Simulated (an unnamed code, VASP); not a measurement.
**SnO2 in VASP and in the unnamed code**

```xyz
12
Lattice="-3.2489 3.4145 3.4140 3.2489 -3.4145 3.4140 3.2489 3.4145 -3.4140" Properties=species:S:1:pos:R:3 pbc="T T T"
Sn   -1.6244    1.7072    1.7070
Sn    1.6244    1.7072    1.7070
Sn    3.2489   -1.7072    1.7316
Sn    0.0000    5.1217    1.6824
O     1.6068    1.7072    3.7998
O    -1.6068    1.7072    3.7998
O     0.0000    0.3858    1.6793
O     0.0000    3.0287    1.6793
O     3.2489    0.3858    1.7347
O     4.8557    1.7072   -0.3858
O     3.2489    3.0287    1.7347
O     1.6421    1.7072   -0.3858
```

Alike in both runs: functional PBEsol; k mesh 6 × 6 × 6; occupations fermi-dirac, width 0.05 eV; no spin polarisation.

```csv
,VASP,unnamed code
version,VASP 6.6.1,unnamed code
potentials or method,"VASP PAW PBE potentials, release 64 (Sn_d, O)",unnamed-code PAW
plane-wave cutoff (eV),600,420
valence electrons in the cell,104,104
task,single point,band structure
```

```tsv
	VASP	unnamed code	unnamed code less VASP
gap on the k mesh at the Fermi level (eV)	0.53	0.53	+0.006
least direct gap on the mesh (eV)	0.53	0.53	+0.006
pressure (GPa)	-6.1	-6.6	-0.43
traceless stress, the component that is largest in VASP (GPa)	-0.98	-1.16	-0.180
rms of the force components (eV/Å)	0.042	0.048	+0.0062
```

VASP's potentials were made for PBE, not for PBEsol. Atom by atom the forces differ by 0.007 eV/Å (rms over components).

How long it took:

|  | VASP | unnamed code |
| --- | --- | --- |
| wall time | not given | 38 s |
| run on | 1 core | 4 threads |
| processor | AMD EPYC 9R45 (Zen 5) | Arm Neoverse V1 |
| launch command | `mpirun -np 1 vasp_std > vasp.out` | `dft run input.yaml --threads 4 --pin off --max-ram 11264MiB --backend cpu --events-out ev --progress --plain --runs-dir out` |

Each time is that of a single run on a host shared with other jobs, which can slow it. A run may also have computed things that aren't shown. The unnamed code was a development build.
